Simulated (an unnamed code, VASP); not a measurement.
# NiO: VASP beside the unnamed code

Contents of INCAR:

```
SYSTEM = NiO
PREC     = Accurate       ! precision mode
ENCUT    = 700            ! plane-wave cutoff, eV
EDIFF    = 1E-6           ! SCF threshold, eV
ISMEAR   = -1             ! smearing method
SIGMA    = 0.03           ! smearing width, eV
LREAL    = .False.        ! projectors in reciprocal space
LASPH    = .True.         ! aspherical terms in the spheres
NELM     = 200            ! most SCF steps
ALGO     = Normal         ! electronic algorithm
ISIF     = 2              ! what is computed and relaxed
LWAVE    = .False.        ! write WAVECAR
LCHARG   = .True.         ! write CHGCAR
ISPIN    = 2              ! spin polarisation
MAGMOM   = 0 0 2 2        ! initial moments
LORBIT   = 11             ! projections on sites
LMAXMIX  = 4              ! l up to which the mixer works
LDAU     = .True.         ! DFT+U
LDAUTYPE = 2            
LDAUL    = -1 2           ! shell
LDAUU    = 0 6.6          ! U, eV
LDAUJ    = 0 0          
LDAUPRINT= 1            
GGA      = PE             ! functional
LELF     = .True.         ! ELF
LVHAR    = .True.       
NBANDS   = 36             ! bands
GGA_COMPAT= .False.
```

KPOINTS

```
regular mesh
0
Gamma
  8 8 8
  0 0 0
```

The input POSCAR:

```
NiO
1.0
    4.1771000000      2.0885500000      2.0885500000
    2.0885500000      4.1771000000      2.0885500000
    2.0885500000      2.0885500000      4.1771000000
O Ni
2 2
Direct
    0.2500000000      0.2500000000      0.2500000000
    0.7500000000      0.7500000000      0.7500000000
    0.0000000000      0.0000000000      0.0000000000
    0.5000000000      0.5000000000      0.5000000000
```

Input for the unnamed code:

```yaml
crystal:
  lattice:
    - [4.1771, 2.08855, 2.08855]
    - [2.08855, 4.1771, 2.08855]
    - [2.08855, 2.08855, 4.1771]
  atoms:
    - { symbol: O, position: [0.25, 0.25, 0.25] }
    - { symbol: O, position: [0.75, 0.75, 0.75] }
    - { symbol: Ni, position: [0.0, 0.0, 0.0], spin: 2.0 }
    - { symbol: Ni, position: [0.5, 0.5, 0.5], spin: 2.0 }
magnetization:
  spin_polarized: true
hamiltonian:
  xc: pbe
  pseudopotentials: { kind: paw }
  hubbard: { sites: [{ species: Ni, l: d, u_eff: 6.6 }] }
basis:
  ecutwfc: 420
kpoints:
  mp_grid: { grid: [8, 8, 8] }
scf:
  occupations: { method: fermi_dirac, width: 0.03 }
  lower_state_search: "off"
output:
  forces: true
  stress: true
```

Alike in both runs: task single point; functional PBE; k mesh 8 × 8 × 8; occupations fermi-dirac, width 0.03 eV; collinear spin; Hubbard terms Ni d U = 6.6 eV.

```csv
,VASP,unnamed code
version,VASP 6.6.1,unnamed code
potentials or method,"VASP PAW PBE potentials, release 64 (O, Ni_sv_GW)","PAW, plane waves, scalar-relativistic"
plane-wave cutoff (eV),700,420
valence electrons in the cell,48,48
```

|  | VASP | unnamed code | unnamed code less VASP |
| --- | --- | --- | --- |
| pressure (GPa) | 10.9 | 13.8 | +2.91 |
| net moment per atom (μB) | 1.00 | 1.00 | 0.000 |
| size of the moment on the site where the two differ most (μB) | 1.80 | 1.73 | -0.069 |

Site moments also hang on the region over which each program counts them. The programs project onto different local orbitals, so the same U acts differently, and such runs can settle in different states.

How long it took:

- unnamed code: 7.3 s of wall time on 2 threads of an Arm Neoverse V1, started by `dft run input.yaml --threads 2 --pin off --max-ram 5120MiB --backend cpu --events-out ev --progress --plain --runs-dir out`.

Each time is that of a single run on a shared host, so it is rough. A run may also have computed things that aren't shown. The unnamed code was a development build. These times show the scale of the cost.
